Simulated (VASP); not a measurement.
Write the native input for VASP 6.6.1 that does the following.

```
Task                   : single point
Functional             : PBE
Potentials or basis    : VASP PAW PBE potentials, release 64 (Ge_d)
Cutoff                 : 500 eV
k mesh                 : 6 × 6 × 6
Occupations            : gaussian, width 0.01 eV
Spin                   : no spin polarisation
Dipole correction      : no
Further INCAR settings : ALGO = Normal; EDIFF = 1e-06; NBANDS = 21
```

The structure of Ge lies in POSCAR:

```
Ge
1.0
    3.9059181534      0.0000000000      0.0000000000
    1.9529590767      3.3826243460      0.0000000000
    1.9529590767      1.1275414487      3.1891688177
Ge
2
Direct
    0.0000000000      0.0000000000      0.0000000000
    0.2500000000      0.2500000000      0.2500000000
```

The input as run:

INCAR

```
SYSTEM = Ge
ALGO = Normal
EDIFF = 1E-6
ENCUT = 500
GGA = PE
GGA_COMPAT = .False.
ISIF = 2
ISMEAR = 0
LASPH = .True.
LCHARG = .True.
LELF = .True.
LREAL = .False.
LVHAR = .True.
LWAVE = .False.
NBANDS = 21
NELM = 120
PREC = Accurate
SIGMA = 0.01
```

KPOINTS

```
k-points
0
Gamma
  6 6 6
  0 0 0
```

Potentials or basis: VASP PAW PBE potentials, release 64 (Ge_d).

Launch:

```console
$ cat potpaw_PBE.64/Ge_d/POTCAR > POTCAR
$ mpirun -np 1 vasp_std > vasp.out
```

Results of the run:

| Property | Result |
| --- | --- |
| Pressure | 9.9 GPa |
| Band gap on the k mesh | 0.41 eV (least direct gap 0.71 eV) |

Caveat: the cell stands under pressure.

Wall time 13 s on 1 thread of Intel(R) Xeon(R) Processor (Emerald Rapids) (shared host), peak memory 0.15 GiB.
